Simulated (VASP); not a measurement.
A run of VASP 6.6.1:

The input INCAR:

```
PREC = Accurate
ENCUT = 600
EDIFF = 1E-6
ISMEAR = 0
SIGMA = 0.01
LREAL = False
LASPH = True
NELM = 120
ALGO = Normal
ISIF = 2
LWAVE = False
LCHARG = False
GGA = PS
NBANDS = 28
GGA_COMPAT = False
```

File KPOINTS:

```
Automatic mesh
0
Gamma
  4 2 3
```

The input POSCAR:

```
SnO
1.0
    3.3550050000      0.0000000000      0.0000000000
    0.0000000000      5.6741040000      0.0000000000
    0.0000000000      0.0000000000      4.2219700000
Sn O
2 2
Direct
    0.0007883178      0.2328019505      0.5135142995
    0.4993343870      0.7673469093      0.0127310149
    0.0001567522      0.8893215322      0.7343080954
    0.4989328012      0.1095739503      0.2397226059
```

Potentials or basis: VASP PAW PBE potentials, release 64 (Sn_d, O).

Command:

```console
$ cat potpaw_PBE.64/Sn_d/POTCAR potpaw_PBE.64/O/POTCAR > POTCAR
$ mpirun -np 1 vasp_std > vasp.out
```

Hardware: 1 thread of Intel Xeon 8481C, with other jobs on the host.

Task: Estimate the wall time of this run.

Result: Run time: 60 s on 1 thread of Intel Xeon 8481C, on a shared host, peak memory 0.22 GiB. Counts: scf iterations 14, k points 14.
